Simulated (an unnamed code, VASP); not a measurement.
K: VASP beside the unnamed code

```
K
1.0
     4.77380    0.00000    0.00000
    -2.38690    4.13424    0.00000
     0.00000    0.00000    7.75267
K
2
Direct
  0.33333 0.66667 0.25000
  0.66667 0.33333 0.75000
```

Alike in both runs: functional r2SCAN; k mesh 12 × 12 × 6; occupations gaussian, width 0.1 eV; no spin polarisation.

The unnamed code relaxed the structure, and its values are those at the end. VASP's run is a single point on that final structure, the one shown.

|  | VASP | unnamed code |
| --- | --- | --- |
| version | VASP 6.6.1 | unnamed code |
| potentials or method | VASP PAW PBE potentials, release 64 (K_sv) | scalar-relativistic, plane waves, PAW |
| plane-wave cutoff (eV) | 520 | 500 |
| valence electrons in the cell | 18 | 18 |

```tsv
	VASP	unnamed code	unnamed code less VASP
gap on the k mesh at the Fermi level (eV)	none	none	-
pressure (GPa)	0.0	0.0	+0.02
```

VASP's potentials were made for PBE, not for r2SCAN. A gap of «none» marks a metal or a gap that the smearing closes.

Time and hardware:

|  | VASP | unnamed code |
| --- | --- | --- |
| wall time | not given | 144 s |
| run on | 1 core | 1 thread |
| processor | virtual AMD Turin | Intel Xeon at 2.5 GHz (Skylake/Cascade Lake) |
| launch command | `mpirun -np 1 vasp_std > vasp.out` | `dft run input.yaml --threads 1 --pin off --max-ram 2560MiB --backend cpu --events-out ev --progress --plain --runs-dir out` |

Each time is that of a single run on a shared host, so it is rough. The unnamed code's time covers its whole relaxation, of 4 steps. The unnamed code was a development build.
